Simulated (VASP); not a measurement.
Here is a VASP 6.6.1 calculation.

Contents of INCAR:

```
SYSTEM = MgO
PREC = Accurate ; ENCUT = 520
EDIFF = 1E-7 ; ISMEAR = 0
SIGMA = 0.05 ; LREAL = .FALSE.
LASPH = .TRUE. ; NELM = 100
ALGO = Normal ; ISIF = 2
LWAVE = .FALSE. ; LCHARG = .TRUE.
GGA = CA ; LELF = .TRUE.
LVHAR = .TRUE. ; NBANDS = 36
```

File KPOINTS:

```
regular mesh
0
G
  9 9 2
  0 0 0
```

File POSCAR:

```
MgO
1.0
    2.0806186598     -2.0806186598      0.0000000000
    2.0806186598      0.0000000000     -2.0806186598
    9.9687320403      9.1885000429      8.4082680455
Mg O
6 6
Direct
    1.0000000000     -0.1273709518      0.3396558715
    0.3333333333      0.2625716934      0.1886977064
    0.6666666667      0.4826864029      0.4906140366
    1.0000000000      0.7028011125      0.7925303668
    0.3333333333      0.0927437577      0.6415722017
    0.6666666667      0.6525143387      0.0377395413
    0.6666666667      0.5676003708      0.2641767889
    0.0000000000     -0.0424569839      0.1132186238
    0.3333333333      0.1776577256      0.4151349540
    0.6666666667      0.3977724351      0.7170512842
    1.0000000000      0.7877150803      0.5660931191
    0.3333333333      0.0078297898      0.8680094493
```

Potentials or basis: VASP PAW LDA potentials, release 64 (Mg, O).

Command:

```bash
$ cat potpaw_LDA.64/Mg/POTCAR potpaw_LDA.64/O/POTCAR > POTCAR
$ mpirun -np 1 vasp_std > vasp.out
```

Question: What does it give for the band gap on the k mesh?

Answer: Zero (bands 24 and 25 overlap by 0.25 eV).

Question: Estimate the pressure.

Answer: -2.9 GPa.

Question: Predict the largest force.

Answer: 2.019 eV/Å.

Stress tensor (GPa, compression positive):
```
-2.93 -3.91 -4.16
-3.91 -2.50 -3.64
-4.16 -3.64 -3.17
```

Caveat: the cell differs from its parent crystal (the part above a cut slid along it); semilocal functionals underestimate gaps, and a narrow one can read as zero; forces of over 1 eV/Å act on the atoms, so gaps and moduli don't describe the material at rest.

Cost: the LDA single point behind this (12 atoms in its input) took 5.1 min of wall time on one MPI rank of Intel Xeon Platinum 8124M (Skylake/Cascade Lake). The host was shared, so the time is rough.
